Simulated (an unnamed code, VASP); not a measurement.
# Co: VASP beside the unnamed code

```
Co
1.0
     2.42738    0.00000    0.00000
    -1.21369    2.10217    0.00000
     0.00000    0.00000    3.92305
Co
2
Direct
  0.33333 0.66667 0.25000
  0.66667 0.33333 0.75000
```

Alike in both runs: task single point; functional LDA; k mesh 15 × 15 × 8; occupations methfessel-paxton of order 1, width 0.01 eV; collinear spin.

```csv
,VASP,unnamed code
version,VASP 6.6.1,unnamed code
potentials or method,"VASP PAW LDA potentials, release 64 (Co_sv)","plane waves (420 eV) with PAW, scalar-relativistic"
plane-wave cutoff (eV),690,420
valence electrons in the cell,34,34
```

|  | VASP | unnamed code | unnamed code less VASP |
| --- | --- | --- | --- |
| pressure (GPa) | -1.1 | 0.5 | +1.54 |
| traceless stress, the component that is largest in VASP (GPa) | -0.83 | -0.61 | +0.222 |
| net moment per atom (μB) | 1.51 | 1.54 | +0.033 |
| size of the moment on the site where the two differ most (μB) | 1.54 | 1.59 | +0.045 |

The unnamed code warns that its potentials were made for another functional, while VASP's fit it. LDA's correlation is that of Perdew and Zunger in VASP and of Perdew and Wang (1992) in the unnamed code. Site moments also hang on the region over which each program counts them. The unnamed code's warnings: stability check not made.

How long it took:

|  | VASP | unnamed code |
| --- | --- | --- |
| wall time | not given | 8.4 s |
| run on | 1 core | 2 threads |
| processor | AMD EPYC 7R43 (Zen 3) | Arm Neoverse V1 |
| launch command | `mpirun -np 1 vasp_std > vasp.out` | `dft run input.yaml --threads 2 --pin off --max-ram 5120MiB --backend cpu --events-out ev --progress --plain --runs-dir out` |

Each time is that of a single run on a host shared with other jobs, which can slow it. A time includes anything else that the run computed. The unnamed code was a development build.
